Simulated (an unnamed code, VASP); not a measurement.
Cs: VASP beside the unnamed code

```
CELL_PARAMETERS angstrom
5.47611 0.00000 0.00000
-2.73805 4.74245 0.00000
0.00000 0.00000 27.02257
ATOMIC_POSITIONS crystal
Cs 0.00000 0.00000 0.00000
Cs 0.33333 0.66667 0.16667
Cs 0.66667 0.33333 0.33333
Cs 0.00000 0.00000 0.50000
Cs 0.66667 0.33333 0.66667
Cs 0.33333 0.66667 0.83333
```

Alike in both runs: functional PBE; k mesh 9 × 9 × 2; occupations gaussian, width 0.1 eV; no spin polarisation.

The unnamed code relaxed the structure, and its values are those at the end. VASP's run is a single point on that final structure, the one shown.

|  | VASP | unnamed code |
| --- | --- | --- |
| version | VASP 6.6.1 | unnamed code |
| potentials or method | VASP PAW PBE potentials, release 64 (Cs_sv) | scalar-relativistic, plane waves, PAW |
| plane-wave cutoff (eV) | 500 | 420 |
| valence electrons in the cell | 54 | 54 |

```csv
,VASP,unnamed code,unnamed code less VASP
gap on the k mesh at the Fermi level (eV),none,none,-
pressure (GPa),0.0,0.0,+0.01
```

A gap of «none» marks a metal or a gap that the smearing closes. The functional is the same, so the differences come from potentials, cutoffs and numerics.

Spin-orbit coupling is off throughout.

Run times:

- unnamed code: 44 s of wall time on 1 thread of an AMD EPYC 9R45 (Zen 5), started by `dft run input.yaml --threads 1 --pin off --max-ram 2560MiB --backend cpu --events-out ev --progress --plain --runs-dir out`.

Each run was timed once on a host shared with other jobs, which can slow it. The unnamed code's time covers its whole relaxation, of 2 steps. The unnamed code was a development build.
